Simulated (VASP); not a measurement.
**TaSe2: single point with PBE**

The system is TaSe2, a slab with vacuum.

```
Ta Se
1.0
     3.68271    0.00000    0.00000
    -1.84136    3.18932    0.00000
     0.00000    0.00000   19.34790
Ta Se
1 2
Direct
  0.00000 0.00000 0.50000
  0.33333 0.66667 0.58652
  0.33333 0.66667 0.41348
```

This cell differs from its parent crystal: plane stretched by 1.06.

```yaml
Program: VASP 6.6.1
Task: single point
Functional: PBE
Potentials_or_basis: VASP PAW PBE potentials, release 64 (Ta_pv, Se)
Cutoff: 400 eV
k_mesh: 9 × 9 × 1
Occupations: fermi-dirac, width 0.05 eV
Spin: no spin polarisation
```

| Item | Value |
| --- | --- |
| Largest force | 0.777 eV/Å |
| Band gap on the k mesh | zero (an odd number of electrons rules out a gap without spin polarisation) |

Forces in eV/Å, atoms in the order of the input:
```
Ta   0.000  0.000  0.000
Se   0.000  0.000 -0.777
Se   0.000  0.000  0.777
```

Levels at points of the mesh, in eV from the Fermi level:
| k point | band 7 | band 8 | band 9 | band 10 | band 11 | band 12 | band 13 | band 14 | band 15 | band 16 |
| --- | --- | --- | --- | --- | --- | --- | --- | --- | --- | --- |
| (0.00, 0.00, 0.00) | -2.10 | -2.10 | -1.17 | -1.17 | -1.17 | 0.82 | 2.63 | 2.63 | 2.77 | 2.77 |

It took 64 s on 1 thread of Intel(R) Xeon(R) Processor (Emerald Rapids) (shared host), peak memory 0.27 GiB.

Caveat: the cell differs from its parent crystal (plane stretched by 1.06); spin-orbit coupling is left out, which moves the levels of the heavy elements; an odd number of electrons without spin polarisation forces a metal; a magnetic or distorted state may lie lower.
